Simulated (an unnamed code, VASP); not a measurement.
# Two plane-wave programs on Nb2PdSe5

```xyz
8
Lattice="2.7321 -4.7739 0.0000 2.7321 4.7739 0.0000 0.0000 0.0000 8.3707" Properties=species:S:1:pos:R:3 pbc="T T T"
Nb    1.3660    2.3869    4.1853
Nb    1.3660   -2.3869    4.1853
Pd    0.0000    0.0000    4.1853
Se    1.3660    2.3869    6.7051
Se    1.3660   -2.3869    1.6656
Se    1.3660    2.3869    1.6656
Se    1.3660   -2.3869    6.7051
Se    2.7321    0.0000    4.1853
```

Alike in both runs: functional PBE; k mesh 2 × 2 × 2; occupations gaussian, width 0.15 eV; no spin polarisation.

The unnamed code relaxed the structure, and its values are those at the end. VASP's run is a single point on that final structure, the one shown.

```csv
,VASP,unnamed code
version,VASP 6.6.1,unnamed code
potentials or method,"VASP PAW PBE potentials, release 64 (Nb_sv, Pd, Se)","scalar-relativistic, plane waves, PAW"
plane-wave cutoff (eV),500,420
valence electrons in the cell,66,124
```

VASP gave:

* gap on the k mesh at the Fermi level (eV): none
* pressure (GPa): -0.1
* rms of the force components (eV/Å): 0.006

Task: Which values does the unnamed code return?

Result: gap on the k mesh at the Fermi level (eV): none; pressure (GPa): -0.1; rms of the force components (eV/Å): 0.005.

A gap of «none» marks a metal or a gap that the smearing closes. VASP's potentials hold 66 valence electrons a cell and the unnamed code's 124, so a difference there can come from the potentials and not from the codes.

The k mesh is coarse, so the values compare programs but aren't converged.

How long it took:

|  | unnamed code | VASP |
| --- | --- | --- |
| wall time | 66 s | not given |
| run on | 1 thread | 1 core |
| processor | Intel Xeon Platinum 8375C (Ice Lake) | Intel Xeon 8481C |
| launch command | `dft run input.yaml --threads 1 --pin off --max-ram 2560MiB --backend cpu --events-out ev --progress --plain --runs-dir out` | `mpirun -np 1 vasp_std > vasp.out` |

Each time is that of a single run on a host shared with other jobs, which can slow it. The unnamed code's time covers its whole relaxation, of 10 steps. The unnamed code was a development build. These times show the scale of the cost.
